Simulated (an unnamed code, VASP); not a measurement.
**Two plane-wave programs on CuRu2**

The input INCAR:

```
ALGO = Fast
EDIFF = 1E-6
EDIFFG = -0.04
ENCUT = 600
GGA = PE
IBRION = 2
ISIF = 3
ISMEAR = 0
LASPH = True
LCHARG = False
LREAL = False
LWAVE = False
NELM = 100
NSW = 90
PREC = Accurate
SIGMA = 0.1
```

File KPOINTS:

```
k-points
0
Gamma
  6 6 6
```

POSCAR

```
CuRu2
1.0
    4.1428348058      0.0000000000      0.0000000000
   -2.0714174029      3.5878001856      0.0000000000
    0.0000000000      0.0000000000      2.6335609381
Cu Ru
1 2
Direct
    0.0000000000      0.0000000000      0.0000000000
    0.3333333333      0.6666666667      0.5000000000
    0.6666666667      0.3333333333      0.5000000000
```

Input for the unnamed code:

```yaml
crystal:
  lattice:
    - [4.1428348058, 0.0, 0.0]
    - [-2.0714174029, 3.5878001856, 0.0]
    - [0.0, 0.0, 2.6335609381]
  atoms:
    - { symbol: Cu, position: [0.0, 0.0, 0.0] }
    - { symbol: Ru, position: [0.3333333333, 0.6666666667, 0.5] }
    - { symbol: Ru, position: [0.6666666667, 0.3333333333, 0.5] }
basis:
  ecutwfc: 420
kpoints:
  mp_grid: { grid: [6, 6, 6] }
hamiltonian:
  xc: pbe
scf:
  occupations: { method: gaussian, width: 0.1 }
  lower_state_search: "off"
output:
  forces: true
  stress: true
  eigenvalues: true
relax:
  adjacent_minimum: "off"
  f_tol: 0.04
  max_steps: 70
  cell: { stress_tol: 0.4 }
```

Alike in both runs: task relaxation of cell and atoms; functional PBE; k mesh 6 × 6 × 6; occupations gaussian, width 0.1 eV; no spin polarisation.

|  | VASP | unnamed code |
| --- | --- | --- |
| version | VASP 6.6.1 | unnamed code |
| potentials or method | VASP PAW PBE potentials, release 64 (Cu, Ru_pv) | scalar-relativistic, plane waves, PAW |
| plane-wave cutoff (eV) | 600 | 420 |
| valence electrons in the cell | 39 | 51 |

```tsv
	VASP	unnamed code	unnamed code less VASP
gap on the k mesh at the Fermi level, each at its own relaxed structure (eV)	none	none	-
relaxed volume (Å³/atom)	13.77	13.76	-0.010
relaxed length of the cell vector where the two differ most in proportion (Å)	4.291	4.290	-0.0017
```

A gap of «none» marks a metal or a gap that the smearing closes. VASP's potentials hold 39 valence electrons a cell and the unnamed code's 51, so a difference there can come from the potentials and not from the codes.

The k mesh is coarse, so the values compare programs but aren't converged.

Run times:

|  | unnamed code | VASP |
| --- | --- | --- |
| wall time | 8.8 s | not given |
| run on | 1 thread | 1 core |
| processor | AMD EPYC 7R43 (Zen 3) | AMD EPYC 9R45 (Zen 5) |
| launch command | `dft run input.yaml --threads 1 --pin off --max-ram 2560MiB --backend cpu --events-out ev --progress --plain --runs-dir out` | `mpirun -np 1 vasp_std > vasp.out` |

Each run was timed once on a shared host, so it is rough. The unnamed code's time covers its whole relaxation, of 5 steps. The unnamed code was a development build. These times show the scale of the cost.
